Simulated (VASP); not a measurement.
# RbLiAlH4 (F-43m) in VASP: relaxation of cell and atoms with PBE

Aim: the relaxation of cell and atoms of RbLiAlH4 with PBE.

All numbers are computed with VASP 6.6.1; they aren't measurements. Logs are shortened: lines on timing, memory, paths and dates and some standing lists are left out, and cuts for length are marked.

## (1) The cell of the first run

The structure is cubic, space group F-43m (No. 216). Conventional cell: a = 6.603 Å, b = 6.603 Å, c = 6.603 Å, α = 90.00°, β = 90.00°, γ = 90.00°. Rb (site symmetry -43m) has 12 H at 2.82 Å and 4 Li at 2.86 Å and 6 Al at 3.30 Å within 3.7 Å. Li (site symmetry -43m) has 4 H at 1.79 Å within 2.4 Å. Within 1.4 Å of Al (site symmetry -43m) lie 4 H at 1.07 Å. H (site symmetry 3m) has 1 Al at 1.07 Å within 1.4 Å.

The cell was generated, and may not be a known phase.

## (2) Relaxation of cell and atoms, PBE

File INCAR:

```
SYSTEM = RbLiAlH4
PREC = Accurate
ENCUT = 750
EDIFF = 1E-7
ISMEAR = 0
SIGMA = 0.1
LREAL = .FALSE.
LASPH = .TRUE.
NELM = 120
ALGO = Normal
ISIF = 3
LWAVE = .FALSE.
LCHARG = .FALSE.
GGA = PE
IBRION = 2
NSW = 90
EDIFFG = -0.04
GGA_COMPAT = .FALSE.
NELMIN = 4
```

File KPOINTS:

```
regular mesh
0
G
  4 4 4
  0 0 0
```

File POSCAR:

```
RbLiAlH4
1.0
    0.0000000000      3.3014066400      3.3014066400
    3.3014066400      0.0000000000      3.3014066400
    3.3014066400      3.3014066400      0.0000000000
Rb Li Al H
1 1 1 4
Direct
    0.0000000000      0.0000000000      0.0000000000
    0.2500000000      0.2500000000      0.2500000000
    0.5000000000      0.5000000000      0.5000000000
    0.4066084200      0.7801747400      0.4066084200
    0.4066084200      0.4066084200      0.4066084200
    0.7801747400      0.4066084200      0.4066084200
    0.4066084200      0.4066084200      0.7801747400
```

Potentials or basis: VASP PAW PBE potentials, release 64 (Rb_sv, Li_sv, Al, H).

On the command line:

```sh
cat potpaw_PBE.64/Rb_sv/POTCAR potpaw_PBE.64/Li_sv/POTCAR potpaw_PBE.64/Al/POTCAR potpaw_PBE.64/H/POTCAR > POTCAR
mpirun -np 1 vasp_std > vasp.out
```

OUTCAR:

```text
SYSTEM = RbLiAlH4
   PREC = Accurate
   ENCUT = 750
   EDIFF = 1E-7
   ISMEAR = 0
   LREAL = .FALSE.
   LASPH = .TRUE.
   NELM = 120
   ISIF = 3
   GGA = PE
   IBRION = 2
   NSW = 90
   EDIFFG = -0.04
   NELMIN = 4

 ion  position               nearest neighbor table
   1  0.000  0.000  0.000-   4 2.82   6 2.82   7 2.82   5 2.82   5 2.82   5 2.82   4 2.82   6 2.82
                             7 2.82   4 2.82   6 2.82   7 2.82   2 2.86   2 2.86   2 2.86   2 2.86
   2  0.250  0.250  0.250-   1 2.86   1 2.86   1 2.86   1 2.86   3 2.86   3 2.86   3 2.86   3 2.86

   3  0.500  0.500  0.500-   4 1.07   6 1.07   7 1.07   5 1.07   2 2.86   2 2.86   2 2.86   2 2.86
                             1 3.30   1 3.30   1 3.30   1 3.30   1 3.30   1 3.30
   4  0.407  0.780  0.407-   3 1.07   1 2.82   1 2.82   1 2.82
   5  0.407  0.407  0.407-   3 1.07   1 2.82   1 2.82   1 2.82
   6  0.780  0.407  0.407-   3 1.07   1 2.82   1 2.82   1 2.82
   7  0.407  0.407  0.780-   3 1.07   1 2.82   1 2.82   1 2.82

  LATTYP: Found a face centered cubic cell.
 ALAT       =     6.6028132800

  Lattice vectors:

 A1 = (   0.0000000000,   3.3014066400,   3.3014066400)
 A2 = (   3.3014066400,   0.0000000000,   3.3014066400)
 A3 = (   3.3014066400,   3.3014066400,   0.0000000000)

Analysis of symmetry for initial positions (statically):
=====================================================================
 Subroutine PRICEL returns:
 Original cell was already a primitive cell.

 Routine SETGRP: Setting up the symmetry group for a
 face centered cubic supercell.

 Subroutine GETGRP returns: Found 24 space group operations
 (whereof 24 operations were pure point group operations)
 out of a pool of 48 trial point group operations.

The static configuration has the point symmetry T_d .

Analysis of symmetry for dynamics (positions and initial velocities):
=====================================================================
 Subroutine PRICEL returns:
 Original cell was already a primitive cell.

 Routine SETGRP: Setting up the symmetry group for a
 face centered cubic supercell.

 Subroutine GETGRP returns: Found 24 space group operations
 (whereof 24 operations were pure point group operations)
 out of a pool of 48 trial point group operations.

The dynamic configuration has the point symmetry T_d .

 Subroutine INISYM returns: Found 24 space group operations
 (whereof 24 operations are pure point group operations),
 and found     1 'primitive' translations

----------------------------------------------------------------------------------------

                                     Primitive cell

  volume of cell :      71.9659

  direct lattice vectors                    reciprocal lattice vectors
     0.000000000  3.301406640  3.301406640    -0.151450595  0.151450595  0.151450595
     3.301406640  0.000000000  3.301406640     0.151450595 -0.151450595  0.151450595
     3.301406640  3.301406640  0.000000000     0.151450595  0.151450595 -0.151450595

  length of vectors
     4.668894045  4.668894045  4.668894045     0.262320125  0.262320125  0.262320125

  position of ions in fractional coordinates (direct lattice)
     0.000000000  0.000000000  0.000000000
     0.250000000  0.250000000  0.250000000
     0.500000000  0.500000000  0.500000000
     0.406608420  0.780174740  0.406608420
     0.406608420  0.406608420  0.406608420
     0.780174740  0.406608420  0.406608420
     0.406608420  0.406608420  0.780174740

  ion indices of the primitive-cell ions
   primitive index   ion index
                 1           1
                 2           2
                 3           3
                 4           4
                 5           5
                 6           6
                 7           7

----------------------------------------------------------------------------------------

 KPOINTS: regular mesh

Automatic generation of k-mesh.
 Grid dimensions read from file:
 generate k-points for:    4    4    4

 Generating k-lattice:

  Cartesian coordinates                     Fractional coordinates (reciprocal lattice)
    -0.037862649  0.037862649  0.037862649     0.250000000  0.000000000  0.000000000
     0.037862649 -0.037862649  0.037862649     0.000000000  0.250000000  0.000000000
     0.037862649  0.037862649 -0.037862649     0.000000000  0.000000000  0.250000000

  Length of vectors
     0.065580031  0.065580031  0.065580031

  Shift w.r.t. Gamma in fractional coordinates (k-lattice)
     0.000000000  0.000000000  0.000000000

 Subroutine IBZKPT returns following result:
 ===========================================

 Found      8 irreducible k-points:

 Following reciprocal coordinates:
            Coordinates               Weight
  0.000000  0.000000  0.000000      1.000000
  0.250000  0.000000  0.000000      8.000000
  0.500000  0.000000  0.000000      4.000000
  0.250000  0.250000  0.000000      6.000000
  0.500000  0.250000  0.000000     24.000000
 -0.250000  0.250000  0.000000     12.000000
  0.500000  0.500000  0.000000      3.000000
 -0.250000  0.500000  0.250000      6.000000
   k-points           NKPTS =      8   k-points in BZ     NKDIM =      8   number of bands    NBANDS=     13
   number of dos      NEDOS =    301   number of ions     NIONS =      7
   total plane-waves  NPLWV =  74088
   dimension x,y,z NGX =    42 NGY =   42 NGZ =   42
   dimension x,y,z NGXF=    84 NGYF=   84 NGZF=   84
   ions per type =               1   1   1   4
   NGX,Y,Z   is equivalent  to a cutoff of  14.95, 14.95, 14.95 a.u.
   NGXF,Y,Z  is equivalent  to a cutoff of  29.91, 29.91, 29.91 a.u.
 SYSTEM =  RbLiAlH4
   PREC   = accura    normal or accurate (medium, high low for compatibility)
   ISTART =      0    job   : 0-new  1-cont  2-samecut
   ICHARG =      2    charge: 1-file 2-atom 10-const
   ISPIN  =      1    spin polarized calculation?
   LNONCOLLINEAR =      F non collinear calculations
   LSORBIT =      F    spin-orbit coupling
   LASPH  =      T    aspherical Exc in radial PAW
   ENCUT  =  750.0 eV  55.12 Ry    7.42 a.u.  10.43 10.43 10.43*2*pi/ulx,y,z
   NELM   =    120;   NELMIN=  4; NELMDL= -5     # of ELM steps
   EDIFF  = 0.1E-06   stopping-criterion for ELM
   LREAL  =      F    real-space projection
   EDIFFG = -.4E-01   stopping-criterion for IOM
   NSW    =     90    number of steps for IOM
   IBRION =      2    ionic relax: 0-MD 1-quasi-New 2-CG
   NFREE  =      1    steps in history (QN), initial steepest desc. (CG)
   ISIF   =      3    stress and relaxation
   ISYM   =      2    0-nonsym 1-usesym 2-fastsym
   POTIM  = 0.5000    time-step for ionic-motion
   TEBEG  =    0.0;   TEEND  =   0.0 temperature during run
   PSTRESS=    0.0 pullay stress
   NELECT =      19.0000    total number of electrons
   NUPDOWN=      -1.0000    fix difference up-down
   EMIN   =  10.00;   EMAX   =-10.00  energy-range for DOS
   EFERMI =   0.00;   METHOD = LEGACY
   ISMEAR =     0;   SIGMA  =   0.10  broadening in eV -4-tet -1-fermi 0-gaus
   EFERMI_NEDOS =   21; number of points for ismear=-14 and -15
   IALGO  =     38    algorithm
   IMIX   =      4    mixing-type and parameters
     AMIX     =   0.40;   BMIX     =  1.00
     AMIX_MAG =   1.60;   BMIX_MAG =  1.00
  volume/ion in A,a.u.               =      10.28        69.38
  Fermi-wavevector in a.u.,A,eV,Ry     =   1.050228  1.984644 15.006944  1.102979
  Thomas-Fermi vector in A             =   2.185223
   LORBIT       =      0    0 simple, 1 ext, 2 COOP (PROOUT), +10 PAW based schemes
   GGA     = PE    functional components
   LHFCALC =     F    Hartree Fock is set to
   AEXX    =    0.0000 exact exchange contribution
   IVDW    =     0    specifies the selected vdW correction
   LEPSILON=     F    determine dielectric tensor
   LRPA    =     F    only Hartree local field effects (RPA)
 conjugate gradient relaxation of ions
 non-spin polarized calculation
 Gauss-broadening in eV      SIGMA  =   0.10
  energy-cutoff  :      750.00
  volume of cell :       71.97
 maximum number of plane-waves:      3383
 NGX is ok and might be reduce to    42

--------------------------------------- Ionic step        1  -------------------------------------------

 number of electron      18.9999998 magnetization

 Free energy of the ion-electron system (eV)
  ---------------------------------------------------
  ext. energy  EPLUGINS =         0.00000000
  ---------------------------------------------------
  free energy    TOTEN  =        -2.83841008 eV

  energy without entropy =       -2.82238060  energy(sigma->0) =       -2.83039534

 E-fermi :   4.6814     XC(G=0):  -8.9027

 val. band max:        4.6012460572   @ k =   0.5000   0.2500   0.0000
 cond. band min:       4.7091265184   @ k =  -0.2500   0.5000   0.2500
 fundamental gap:      0.1078804612
 Fermi energy:         4.6813878809

 k-point     1 :       0.0000    0.0000    0.0000
  band No.  band energies     occupation
      1     -43.6383      2.00000
      2     -24.2633      2.00000
      3      -8.4359      2.00000
      4      -8.4359      2.00000
      5      -8.4359      2.00000
      6      -7.0779      2.00000
      7      -1.4867      2.00000
      8      -1.4867      2.00000
      9      -1.4867      2.00000
     10       5.4109      0.00000
     11       5.4109      0.00000
     12       5.4109      0.00000
     13       6.5834      0.00000
[... 148 lines left out ...]
  energy  without entropy=       -2.8223805962  energy(sigma->0) =       -2.83039534

--------------------------------------- Ionic step        2  -------------------------------------------

 number of electron      18.9999997 magnetization

 E-fermi :  -0.4221     XC(G=0):  -6.5746

 val. band max:       -0.4847490760   @ k =   0.5000   0.0000   0.0000
 cond. band min:      -0.4131854488   @ k =   0.5000   0.5000   0.0000
 fundamental gap:      0.0715636271
 Fermi energy:        -0.4221384241

 k-point     1 :       0.0000    0.0000    0.0000
  band No.  band energies     occupation
      1     -47.4938      2.00000
      2     -27.2752      2.00000
      3     -11.3620      2.00000
      4     -11.3620      2.00000
      5     -11.3620      2.00000
      6      -5.2796      2.00000
      7      -2.0129      2.00000
      8      -2.0129      2.00000
      9      -2.0129      2.00000
     10      -0.7370      1.99999
     11       1.9575      0.00000
     12       1.9575      0.00000
     13       1.9575      0.00000
[... 185 lines left out ...]
  FREE ENERGIE OF THE ION-ELECTRON SYSTEM (eV)
  ---------------------------------------------------
  free  energy   TOTEN  =       -18.1553915718 eV

  energy  without entropy=      -18.1391066791  energy(sigma->0) =      -18.14724913

[... ionic steps 4 to 10 ...]

--------------------------------------- Ionic step       11  -------------------------------------------

 number of electron      18.9999994 magnetization

------------------------ aborting loop because EDIFF is reached ----------------------------------------

  FORCE on cell =-STRESS in cart. coord.  units (eV):
  Direction    XX          YY          ZZ          XY          YZ          ZX
  --------------------------------------------------------------------------------------
  -------------------------------------------------------------------------------------
  Total       -0.2138629     -0.2138629     -0.2138629      0.0000000     -0.0000000      0.0000000
  in kB       -2.7129251     -2.7129251     -2.7129251      0.0000000     -0.0000000      0.0000000
  external PRESSURE =      -2.7129251 kB  Pullay stress =       0.0000000 kB
[... 67 lines left out ...]
  energy  without entropy=      -20.2904337213  energy(sigma->0) =      -20.30546233

--------------------------------------- Ionic step       13  -------------------------------------------

 number of electron      18.9999994 magnetization

 Free energy of the ion-electron system (eV)
  ---------------------------------------------------
  ext. energy  EPLUGINS =         0.00000000
  ---------------------------------------------------
  free energy    TOTEN  =       -20.32651979 eV

  energy without entropy =      -20.29632121  energy(sigma->0) =      -20.31142050

 E-fermi :   2.1945     XC(G=0):  -7.0786

 val. band max:        2.1812878306   @ k =   0.2500   0.0000   0.0000
 cond. band min:       2.3743682473   @ k =  -0.2500   0.5000   0.2500
 fundamental gap:      0.1930804167
 Fermi energy:         2.1945373647

 k-point     1 :       0.0000    0.0000    0.0000
  band No.  band energies     occupation
      1     -46.0671      2.00000
      2     -27.0160      2.00000
      3     -11.1181      2.00000
      4     -11.1181      2.00000
      5     -11.1181      2.00000
      6      -7.0861      2.00000
      7      -3.3378      2.00000
      8      -3.3378      2.00000
      9      -3.3378      2.00000
     10       2.4372      0.00060
     11       2.7705      0.00000
     12       2.7705      0.00000
     13       2.7705      0.00000
[... 144 lines left out ...]
  FREE ENERGIE OF THE ION-ELECTRON SYSTEM (eV)
  ---------------------------------------------------
  free  energy   TOTEN  =       -20.3265197879 eV

  energy  without entropy=      -20.2963212090  energy(sigma->0) =      -20.31142050

 reached required accuracy - stopping structural energy minimisation
```

Run time: 4.8 min. Hardware: 1 thread of Intel Xeon (Emerald Rapids), shared host; peak memory 0.28 GiB.

Results:

```yaml
Free_energy: -20.3265 eV
Relaxed_volume: 18.06 Å³/atom
Relaxed_cell: a = 5.634 Å, b = 5.634 Å, c = 5.634 Å, α = 60.00°, β = 60.00°, γ = 60.00°
Space_group_after_relaxing_to_0.1_Å: F-43m (No. 216)
Energy_gained_by_relaxing: 2498.3 meV/atom
Ionic_steps: 13
Pressure_after_relaxing: 0.0 GPa
Largest_force_after_relaxing: 0.009 eV/Å
Band_gap_on_the_k_mesh: zero (an odd number of electrons rules out a gap without spin polarisation)
```

Forces on the atoms (eV/Å):
```
Rb   0.000  0.000  0.000
Li   0.000  0.000  0.000
Al   0.000  0.000  0.000
H   -0.005  0.005 -0.005
H    0.005  0.005  0.005
H    0.005 -0.005 -0.005
H   -0.005 -0.005  0.005
```

Step by step:
```
step  energy change (eV)  largest force (eV/Å)  pressure (GPa)  volume (Å³)
   1              0.0000               22.0171           75.52        71.97
   2              1.6814               16.5068           16.27       135.16
   3            -15.3170                3.7048            4.86        94.92
   4            -15.8395                2.9464            6.05        92.32
   5            -16.3418                0.5701           11.78        85.91
   6            -16.3518                1.0313           10.52        86.95
   7            -16.3533                0.8945           10.89        86.64
   8            -16.9465                0.5777            6.08        96.22
   9            -17.4093                0.2749            1.42       113.64
  10            -17.4734                0.2119            0.20       122.03
  11            -17.4820                0.1933           -0.27       126.30
  12            -17.4821                0.1904           -0.36       127.20
  13            -17.4881                0.0092            0.02       126.45
```

Final structure:
```
CELL_PARAMETERS angstrom
0.00000 3.98381 3.98381
3.98381 0.00000 3.98381
3.98381 3.98381 0.00000
ATOMIC_POSITIONS crystal
Rb 0.00000 0.00000 0.00000
Li 0.25000 0.25000 0.25000
Al 0.50000 0.50000 0.50000
H 0.38063 0.85811 0.38063
H 0.38063 0.38063 0.38063
H 0.85811 0.38063 0.38063
H 0.38063 0.38063 0.85811
```

Levels at points of the mesh, in eV from the Fermi level:
| k point | band 6 | band 7 | band 8 | band 9 | band 10 | band 11 | band 12 | band 13 |
| --- | --- | --- | --- | --- | --- | --- | --- | --- |
| (0.00, 0.00, 0.00) | -9.28 | -5.53 | -5.53 | -5.53 | 0.24 | 0.58 | 0.58 | 0.58 |
| (0.50, 0.00, 0.00) | -8.78 | -6.45 | -5.65 | -5.65 | -0.04 | 1.50 | 1.50 | 2.13 |
| (0.50, 0.50, 0.00) | -8.80 | -6.39 | -5.66 | -5.66 | -0.31 | 0.44 | 2.94 | 2.94 |

Caveat: the k points lie up to 0.34 Å⁻¹ apart in the final cell, too coarse for converged energies and pressures of a metal; the volume moved by over 15 % at a fixed basis, so the end points are rough; an odd number of electrons without spin polarisation forces a metal; a magnetic or distorted state may lie lower.

The gap in the log of VASP goes by the Fermi energy; the results here count the filled bands.